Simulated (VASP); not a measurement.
A run of VASP 6.6.1 is set up as follows.

The input INCAR:

```
PREC = Accurate
ENCUT = 520
EDIFF = 1E-6
ISMEAR = 0
SIGMA = 0.15
LREAL = False
LASPH = True
NELM = 100
ALGO = Normal
ISIF = 2
LWAVE = False
LCHARG = True
GGA = PE
LELF = True
LVHAR = True
NBANDS = 43
```

File KPOINTS:

```
Automatic mesh
0
Gamma
  3 3 2
```

File POSCAR:

```
Sc2SnSe5
1.0
    6.5436361904      0.0000000000      0.0000000000
    0.0000000000      6.5436361904      0.0000000000
    0.0000000000      0.0000000000      7.6857372816
Sc Sn Se
2 1 5
Direct
    0.0000000000      0.0000000000      0.4392724628
    0.0000000000      0.0000000000      0.0832642954
    0.5000000000      0.5000000000      0.5226318684
    0.1889068354      0.5000000000      0.2668341753
    0.8110931646      0.5000000000      0.2668341753
    0.5000000000      0.1889068354      0.2668341753
    0.5000000000      0.8110931646      0.2668341753
    0.0000000000      0.0000000000      0.7608570020
```

Potentials or basis: VASP PAW PBE potentials, release 64 (Sc_sv, Sn_d, Se).

Run with:

```bash
$ cat potpaw_PBE.64/Sc_sv/POTCAR potpaw_PBE.64/Sn_d/POTCAR potpaw_PBE.64/Se/POTCAR > POTCAR
$ mpirun -np 1 vasp_std > vasp.out
```

Q: Estimate the band gap on the k mesh.

A: Zero (bands 33 and 34 overlap by 0.31 eV).

Q: What does it give for the pressure?

A: -0.1 GPa.

Q: Predict the largest force.

A: 0.037 eV/Å.

Stress tensor (GPa, compression positive):
```
-0.24  0.00  0.00
 0.00 -0.24  0.00
 0.00  0.00  0.11
```

Caveat: the k points lie up to 0.41 Å⁻¹ apart; semilocal functionals underestimate gaps, and a narrow one can read as zero; spin-orbit coupling is left out, which moves the levels of the heavy elements.

Cost: the PBE single point behind this (8 atoms in its input) took 2.6 min on one MPI rank of Intel Xeon Platinum 8375C (Ice Lake). The host was shared with other jobs.
